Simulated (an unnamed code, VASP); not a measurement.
# One calculation of Co, two programs

INCAR

```
SYSTEM = Co
  PREC = Accurate
  ENCUT = 520
  EDIFF = 1E-6
  ISMEAR = -1
  SIGMA = 0.05
  LREAL = .False.
  LASPH = .True.
  NELM = 150
  ALGO = Normal
  ISIF = 2
  LWAVE = .False.
  LCHARG = .True.
  ISPIN = 2
  MAGMOM = 1.898
  LORBIT = 11
  LMAXMIX = 4
  GGA = PE
  LELF = .True.
  LVHAR = .True.
  NBANDS = 14
```

KPOINTS

```
Automatic mesh
0
Gamma
  22 22 22
  0 0 0
```

Contents of POSCAR:

```
Co
1.0
    2.3401138536      0.0000000000      0.0000000000
    0.0000000000      2.3401138536      0.0000000000
    0.0000000000      0.0000000000      2.3401138536
Co
1
Direct
    0.0000000000      0.0000000000      0.0000000000
```

Input for the unnamed code:

```yaml
crystal:
  lattice:
    - [2.3401138536, 0.0, 0.0]
    - [0.0, 2.3401138536, 0.0]
    - [0.0, 0.0, 2.3401138536]
  atoms:
    - { symbol: Co, position: [0.0, 0.0, 0.0], spin: 1.898 }
hamiltonian:
  xc: pbe
  pseudopotentials:
    kind: paw
    paw:
      Co: "pseudopotentials/Co.paw"
basis:
  ecutwfc: 420
  fft_grid_basis: typed
kpoints:
  mp_grid: { grid: [22, 22, 22], shift: [0, 0, 0] }
magnetization:
  spin_polarized: true
scf:
  occupations: { method: fermi_dirac, width: 0.05 }
output:
  stress: true
```

Alike in both runs: task single point; functional PBE; k mesh 22 × 22 × 22; occupations fermi-dirac, width 0.05 eV; collinear spin.

|  | VASP | unnamed code |
| --- | --- | --- |
| version | VASP 6.6.1 | unnamed code |
| potentials or method | VASP PAW PBE potentials, release 64 (Co) | plane waves (420 eV) with PAW, scalar-relativistic |
| plane-wave cutoff (eV) | 520 | 420 |
| valence electrons in the cell | 9 | 17 |

|  | VASP | unnamed code | unnamed code less VASP |
| --- | --- | --- | --- |
| pressure (GPa) | -0.7 | 0.0 | +0.69 |
| net moment per atom (μB) | 1.87 | 1.88 | +0.013 |
| size of the moment on the site where the two differ most (μB) | 1.88 | 1.90 | +0.022 |

Site moments also hang on the region over which each program counts them. VASP's potentials hold 9 valence electrons a cell and the unnamed code's 17, so a difference there can come from the potentials and not from the codes.
